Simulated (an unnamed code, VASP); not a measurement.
# Ta2C: VASP beside the unnamed code

File POSCAR:

```
Ta2C
1.0
    3.1101644563      0.0000000000      0.0000000000
   -1.5550822281      2.6934814291      0.0000000000
    0.0000000000      0.0000000000      4.9422989466
Ta C
2 1
Direct
    0.3419116336      0.6758333367      0.2501446293
    0.6468554132      0.3195401634      0.7524682366
    0.0112329532      0.0046264999     -0.0026128659
```

Contents of INCAR.step1:

```
SYSTEM = Ta2C
  PREC = Accurate
  ENCUT = 660
  ISMEAR = 0
  SIGMA = 0.15
  LREAL = .FALSE.
  LASPH = .TRUE.
  NELM = 120
  NBANDS = 20
  GGA = PE
  ALGO = Normal
  EDIFF = 1E-5
  LWAVE = .TRUE.
  LCHARG = .FALSE.
  GGA_COMPAT = .FALSE.
```

INCAR.step2

```
SYSTEM = Ta2C
  PREC = Accurate
  ENCUT = 660
  EDIFF = 1E-6
  ISMEAR = 0
  SIGMA = 0.15
  LREAL = .FALSE.
  LASPH = .TRUE.
  NELM = 120
  ALGO = Normal
  ISIF = 2
  LWAVE = .FALSE.
  LCHARG = .FALSE.
  METAGGA = R2SCAN
  LMIXTAU = .TRUE.
  NBANDS = 20
  ISTART = 1
  GGA_COMPAT = .FALSE.
```

The input KPOINTS:

```
Automatic mesh
0
G
  12 12 8
  0 0 0
```

Input for the unnamed code:

```yaml
crystal:
  lattice:
    - [3.1101644563, 0.0, 0.0]
    - [-1.5550822281, 2.6934814291, 0.0]
    - [0.0, 0.0, 4.9422989466]
  atoms:
    - { symbol: Ta, position: [0.3419116336, 0.6758333367, 0.2501446293] }
    - { symbol: Ta, position: [0.6468554132, 0.3195401634, 0.7524682366] }
    - { symbol: C, position: [0.0112329532, 0.0046264999, -0.0026128659] }
basis:
  ecutwfc: 500
kpoints:
  mp_grid: { grid: [12, 12, 8] }
hamiltonian:
  xc: r2scan
scf:
  occupations: { method: gaussian, width: 0.15 }
output:
  forces: true
  stress: true
  eigenvalues: true
```

Change from the starting cell: all atoms moved at random, sigma 0.05 Å a component.

Alike in both runs: task single point; functional r2SCAN; k mesh 12 × 12 × 8; occupations gaussian, width 0.15 eV; no spin polarisation.

```csv
,VASP,unnamed code
version,VASP 6.6.1,unnamed code
potentials or method,"VASP PAW PBE potentials, release 64 (Ta_pv, C), cutoff 660 eV","scalar-relativistic, plane waves, PAW"
valence electrons in the cell,26,30
```

|  | VASP | unnamed code | unnamed code less VASP |
| --- | --- | --- | --- |
| gap on the k mesh at the Fermi level (eV) | none | none | - |
| pressure (GPa) | 2.9 | 2.2 | -0.79 |
| traceless stress, the component that is largest in VASP (GPa) | -2.21 | -2.20 | +0.012 |
| rms of the force components (eV/Å) | 0.617 | 0.601 | -0.0155 |

VASP's potentials were made for PBE, not for r2SCAN. Atom by atom the forces differ by 0.021 eV/Å (rms over components). A gap of «none» marks a metal or a gap that the smearing closes. VASP's potentials hold 26 valence electrons a cell and the unnamed code's 30, so a difference there can come from the potentials and not from the codes.

Spin-orbit coupling is off throughout.

Run times:

- unnamed code: 109 s of wall time on 1 thread of an AMD EPYC (Zen 3), started by `dft run input.yaml --threads 1 --pin off --max-ram 2560MiB --backend cpu --events-out ev --progress --plain --runs-dir out`.

Each run was timed once on a host shared with other jobs, which can slow it. A time includes anything else that the run computed. The unnamed code was a development build.
